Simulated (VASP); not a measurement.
# Li (Im-3m) in VASP: single point with PBE

Aim: the single point of Li with PBE.

Everything below comes from runs of VASP 6.6.1. Logs are shortened: lines on timing, memory, paths and dates and some standing lists are left out, and cuts for length are marked.

## 1. The cell of the first run

The structure is cubic, space group Im-3m (No. 229). The conventional cell has a = 3.434 Å, b = 3.434 Å, c = 3.434 Å, α = 90.00°, β = 90.00°, γ = 90.00°. Within 3.9 Å of Li (site symmetry m-3m) lie 14 Li at 2.97 to 3.43 Å.

## 2. Single point, PBE

POSCAR

```
Li
1.0
   -1.7170491874      1.7170491874      1.7170491874
    1.7170491874     -1.7170491874      1.7170491874
    1.7170491874      1.7170491874     -1.7170491874
Li
1
Direct
    0.0000000000      0.0000000000      0.0000000000
```

INCAR.step1

```
SYSTEM = Li
PREC     = Accurate       ! precision mode
ENCUT    = 650            ! plane-wave cutoff, eV
EDIFF    = 1E-6           ! SCF threshold, eV
ISMEAR   = 0              ! smearing method
SIGMA    = 0.1            ! smearing width, eV
LREAL    = .False.        ! projectors in reciprocal space
LASPH    = .True.         ! aspherical terms in the spheres
NELM     = 120            ! most SCF steps
ALGO     = Normal         ! electronic algorithm
ISIF     = 2              ! what is computed and relaxed
LWAVE    = .False.        ! write WAVECAR
LCHARG   = .True.         ! write CHGCAR
GGA      = PE             ! functional
NBANDS   = 8              ! bands
GGA_COMPAT= .False.      
NEDOS    = 2001           ! points of the DOS
LORBIT   = 11             ! projections on sites
```

KPOINTS.step1

```
Automatic mesh
0
Gamma
  18 18 18
  0 0 0
```

INCAR.step2

```
SYSTEM = Li
PREC     = Accurate       ! precision mode
ENCUT    = 650            ! plane-wave cutoff, eV
EDIFF    = 1E-6           ! SCF threshold, eV
ISMEAR   = -5             ! smearing method
SIGMA    = 0.1            ! smearing width, eV
LREAL    = .False.        ! projectors in reciprocal space
LASPH    = .True.         ! aspherical terms in the spheres
NELM     = 120            ! most SCF steps
ALGO     = Normal         ! electronic algorithm
ISIF     = 2              ! what is computed and relaxed
LWAVE    = .False.        ! write WAVECAR
LCHARG   = .False.        ! write CHGCAR
GGA      = PE             ! functional
LORBIT   = 11             ! projections on sites
NBANDS   = 8              ! bands
NEDOS    = 2001           ! points of the DOS
ICHARG   = 11             ! starting density
GGA_COMPAT= .False.
```

KPOINTS.step2

```
Automatic mesh
0
Gamma
  27 27 27
  0 0 0
```

Potentials or basis: VASP PAW PBE potentials, release 64 (Li_sv).

Command:

```sh
$ cat potpaw_PBE.64/Li_sv/POTCAR > POTCAR
$ cp INCAR.step1 INCAR
$ cp KPOINTS.step1 KPOINTS
$ mpirun -np 1 vasp_std > vasp.out
$ cp INCAR.step2 INCAR
$ cp KPOINTS.step2 KPOINTS
$ mpirun -np 1 vasp_std > vasp.out
```

OUTCAR:

```text
SYSTEM = Li
   PREC = Accurate
   ENCUT = 650
   EDIFF = 1E-6
   ISMEAR = -5
   LREAL = .False.
   LASPH = .True.
   NELM = 120
   ISIF = 2
   GGA = PE
   LORBIT = 11
   ICHARG = 11

 ion  position               nearest neighbor table
   1  0.000  0.000  0.000-

  LATTYP: Found a body centered cubic cell.
 ALAT       =     3.4340983748

  Lattice vectors:

 A1 = (  -1.7170491874,   1.7170491874,   1.7170491874)
 A2 = (   1.7170491874,  -1.7170491874,   1.7170491874)
 A3 = (   1.7170491874,   1.7170491874,  -1.7170491874)

Analysis of symmetry for initial positions (statically):
=====================================================================
 Subroutine PRICEL returns:
 Original cell was already a primitive cell.

 Routine SETGRP: Setting up the symmetry group for a
 body centered cubic supercell.

 Subroutine GETGRP returns: Found 48 space group operations
 (whereof 48 operations were pure point group operations)
 out of a pool of 48 trial point group operations.

The static configuration has the point symmetry O_h .

Analysis of symmetry for dynamics (positions and initial velocities):
=====================================================================
 Subroutine PRICEL returns:
 Original cell was already a primitive cell.

 Routine SETGRP: Setting up the symmetry group for a
 body centered cubic supercell.

 Subroutine GETGRP returns: Found 48 space group operations
 (whereof 48 operations were pure point group operations)
 out of a pool of 48 trial point group operations.

The dynamic configuration has the point symmetry O_h .

 Subroutine INISYM returns: Found 48 space group operations
 (whereof 48 operations are pure point group operations),
 and found     1 'primitive' translations

----------------------------------------------------------------------------------------

                                     Primitive cell

  volume of cell :      20.2492

  direct lattice vectors                    reciprocal lattice vectors
    -1.717049187  1.717049187  1.717049187     0.000000000  0.291197249  0.291197249
     1.717049187 -1.717049187  1.717049187     0.291197249  0.000000000  0.291197249
     1.717049187  1.717049187 -1.717049187     0.291197249  0.291197249  0.000000000

  length of vectors
     2.974016432  2.974016432  2.974016432     0.411815099  0.411815099  0.411815099

  position of ions in fractional coordinates (direct lattice)
     0.000000000  0.000000000  0.000000000

  ion indices of the primitive-cell ions
   primitive index   ion index
                 1           1

----------------------------------------------------------------------------------------

 KPOINTS: Automatic mesh

Automatic generation of k-mesh.
 Grid dimensions read from file:
 generate k-points for:   27   27   27

 Generating k-lattice:

  Cartesian coordinates                     Fractional coordinates (reciprocal lattice)
     0.000000000  0.010785083  0.010785083     0.037037037  0.000000000  0.000000000
     0.010785083  0.000000000  0.010785083     0.000000000  0.037037037  0.000000000
     0.010785083  0.010785083  0.000000000     0.000000000  0.000000000  0.037037037

  Length of vectors
     0.015252411  0.015252411  0.015252411

  Shift w.r.t. Gamma in fractional coordinates (k-lattice)
     0.000000000  0.000000000  0.000000000

 TETIRR: Found  23679 inequivalent tetrahedra from   118098

 Subroutine IBZKPT returns following result:
 ===========================================

 Found    560 irreducible k-points:

 Following reciprocal coordinates:
            Coordinates               Weight
  0.000000  0.000000  0.000000      1.000000
  0.037037  0.000000  0.000000     12.000000
  0.074074  0.000000  0.000000     12.000000
  0.111111  0.000000  0.000000     12.000000
  0.148148  0.000000  0.000000     12.000000
  0.185185  0.000000  0.000000     12.000000
[... 16 lines left out ...]
  0.333333  0.037037  0.000000     48.000000
  0.370370  0.037037  0.000000     48.000000
 [... further k-points ...]
   k-points           NKPTS =    560   k-points in BZ     NKDIM =    560   number of bands    NBANDS=      8
   number of dos      NEDOS =   2001   number of ions     NIONS =      1
   total plane-waves  NPLWV =  21952
   dimension x,y,z NGX =    28 NGY =   28 NGZ =   28
   dimension x,y,z NGXF=    56 NGYF=   56 NGZF=   56
   ions per type =               1
   NGX,Y,Z   is equivalent  to a cutoff of  15.65, 15.65, 15.65 a.u.
   NGXF,Y,Z  is equivalent  to a cutoff of  31.30, 31.30, 31.30 a.u.
 SYSTEM =  Li
   PREC   = accura    normal or accurate (medium, high low for compatibility)
   ISTART =      0    job   : 0-new  1-cont  2-samecut
   ICHARG =     11    charge: 1-file 2-atom 10-const
   ISPIN  =      1    spin polarized calculation?
   LNONCOLLINEAR =      F non collinear calculations
   LSORBIT =      F    spin-orbit coupling
   LASPH  =      T    aspherical Exc in radial PAW
   ENCUT  =  650.0 eV  47.77 Ry    6.91 a.u.   6.18  6.18  6.18*2*pi/ulx,y,z
   NELM   =    120;   NELMIN=  2; NELMDL=  0     # of ELM steps
   EDIFF  = 0.1E-05   stopping-criterion for ELM
   LREAL  =      F    real-space projection
   EDIFFG = 0.1E-04   stopping-criterion for IOM
   NSW    =      0    number of steps for IOM
   IBRION =     -1    ionic relax: 0-MD 1-quasi-New 2-CG
   NFREE  =      0    steps in history (QN), initial steepest desc. (CG)
   ISIF   =      2    stress and relaxation
   ISYM   =      2    0-nonsym 1-usesym 2-fastsym
   POTIM  = 0.5000    time-step for ionic-motion
   TEBEG  =    0.0;   TEEND  =   0.0 temperature during run
   PSTRESS=    0.0 pullay stress
   NELECT =       3.0000    total number of electrons
   NUPDOWN=      -1.0000    fix difference up-down
   EMIN   =  10.00;   EMAX   =-10.00  energy-range for DOS
   EFERMI =   0.00;   METHOD = LEGACY
   ISMEAR =    -5;   SIGMA  =   0.10  broadening in eV -4-tet -1-fermi 0-gaus
   EFERMI_NEDOS =   21; number of points for ismear=-14 and -15
   IALGO  =     38    algorithm
   IMIX   =      4    mixing-type and parameters
     AMIX     =   0.40;   BMIX     =  1.00
     AMIX_MAG =   1.60;   BMIX_MAG =  1.00
  volume/ion in A,a.u.               =      20.25       136.65
  Fermi-wavevector in a.u.,A,eV,Ry     =   0.866255  1.636985 10.209785  0.750398
  Thomas-Fermi vector in A             =   1.984618
   LORBIT       =     11    0 simple, 1 ext, 2 COOP (PROOUT), +10 PAW based schemes
   GGA     = PE    functional components
   LHFCALC =     F    Hartree Fock is set to
   AEXX    =    0.0000 exact exchange contribution
   IVDW    =     0    specifies the selected vdW correction
   LEPSILON=     F    determine dielectric tensor
   LRPA    =     F    only Hartree local field effects (RPA)
 non-spin polarized calculation
 Fermi weights with tetrahedron method with Bloechl corrections
  energy-cutoff  :      650.00
  volume of cell :       20.25
 maximum number of plane-waves:       780
 NGX is ok and might be reduce to    28

 number of electron       3.0000004 magnetization

 Free energy of the ion-electron system (eV)
  ---------------------------------------------------
  ext. energy  EPLUGINS =         0.00000000
  ---------------------------------------------------
  free energy    TOTEN  =        -1.90429542 eV

  energy without entropy =       -1.90429542  energy(sigma->0) =       -1.90429542

 E-fermi :   0.6485     XC(G=0):  -7.0470

 val. band max:        0.6403483479   @ k =   0.2963   0.1481   0.0741
 cond. band min:       0.6489735824   @ k =  -0.3704   0.4815   0.0370
 fundamental gap:      0.0086252345
 Fermi energy:         0.6485243649

 k-point     1 :       0.0000    0.0000    0.0000
  band No.  band energies     occupation
      1     -45.8951      2.00000
      2      -2.9385      2.00000
      3      15.2431      0.00000
      4      15.2431      0.00000
      5      15.2431      0.00000
      6      20.0166      0.00000
      7      20.0166      0.00000
      8      20.0166      0.00000

 k-point     2 :       0.0370    0.0000    0.0000
  band No.  band energies     occupation
      1     -45.8949      2.00000
      2      -2.9125      2.00000
      3      15.0688      0.00000
      4      15.1005      0.00000
      5      15.1972      0.00000
      6      19.4867      0.00000
      7      19.5553      0.00000
      8      20.2272      0.00000

 k-point     3 :       0.0741    0.0000    0.0000
  band No.  band energies     occupation
      1     -45.8940      2.00000
      2      -2.8338      2.00000
      3      14.5332      0.00000
      4      14.7338      0.00000
      5      15.0613      0.00000
      6      18.5985      0.00000
      7      18.8090      0.00000
      8      20.1431      0.00000

 k-point     4 :       0.1111    0.0000    0.0000
  band No.  band energies     occupation
      1     -45.8928      2.00000
      2      -2.7037      2.00000
      3      13.6628      0.00000
      4      14.2530      0.00000
      5      14.8437      0.00000
      6      17.9860      0.00000
      7      18.0744      0.00000
      8      19.9027      0.00000

 k-point     5 :       0.1481    0.0000    0.0000
  band No.  band energies     occupation
      1     -45.8911      2.00000
      2      -2.5218      2.00000
      3      12.5756      0.00000
      4      13.7379      0.00000
      5      14.5624      0.00000
      6      17.3925      0.00000
      7      17.6311      0.00000
      8      19.8260      0.00000
[... 177 lines left out ...]
 k-point    22 :       0.2963    0.0370   -0.0000
  band No.  band energies     occupation
      1     -45.8815      2.00000
      2      -1.0508      2.00000
      3       7.4033      0.00000
      4      11.6760      0.00000
      5      12.8617      0.00000
      6      15.5265      0.00000
      7      17.4458      0.00000
      8      21.0121      0.00000

 k-point    23 :       0.3333    0.0370    0.0000
  band No.  band energies     occupation
      1     -45.8796      2.00000
      2      -0.6018      2.00000
      3       6.3959      0.00000
      4      11.3949      0.00000
      5      12.6093      0.00000
      6      15.2334      0.00000
      7      17.5373      0.00000
      8      21.5010      0.00000

 k-point    24 :       0.3704    0.0370    0.0000
  band No.  band energies     occupation
      1     -45.8780      2.00000
      2      -0.1263      2.00000
      3       5.4819      0.00000
      4      11.1745      0.00000
      5      12.4084      0.00000
      6      15.0038      0.00000
      7      17.6369      0.00000
      8      22.0335      0.00000

 [... further k-points ...]

------------------------ aborting loop because EDIFF is reached ----------------------------------------

  FORCE on cell =-STRESS in cart. coord.  units (eV):
  Direction    XX          YY          ZZ          XY          YZ          ZX
  --------------------------------------------------------------------------------------
  -------------------------------------------------------------------------------------
  Total       -0.0214117     -0.0214117     -0.0214117      0.0000000     -0.0000000      0.0000000
  in kB       -1.6941545     -1.6941545     -1.6941545      0.0000000     -0.0000000      0.0000000
  external PRESSURE =      -1.6941545 kB  Pullay stress =       0.0000000 kB

 VOLUME and BASIS-vectors are now :
 -----------------------------------------------------------------------------
  energy-cutoff  :      650.00
  volume of cell :       20.25
      direct lattice vectors                 reciprocal lattice vectors
    -1.717049187  1.717049187  1.717049187     0.000000000  0.291197249  0.291197249
     1.717049187 -1.717049187  1.717049187     0.291197249  0.000000000  0.291197249
     1.717049187  1.717049187 -1.717049187     0.291197249  0.291197249  0.000000000

 POSITION                                       TOTAL-FORCE (eV/Angst)
 -----------------------------------------------------------------------------------
      0.00000      0.00000      0.00000         0.000000     -0.000000      0.000000
 -----------------------------------------------------------------------------------
    total drift:                               -0.000000     -0.000000      0.000000

  FREE ENERGIE OF THE ION-ELECTRON SYSTEM (eV)
  ---------------------------------------------------
  free  energy   TOTEN  =        -1.9042954198 eV

  energy  without entropy=       -1.9042954198  energy(sigma->0) =       -1.90429542

 total charge

# of ion       s       p       d       tot
------------------------------------------
    1        2.034   0.041   0.000   2.074
```

Run time: 92 s. Hardware: 1 thread of Intel Xeon (Emerald Rapids), shared host; peak memory 0.24 GiB.

Results:

```
Valence electrons inside the program's atomic spheres : Li 2.07
```
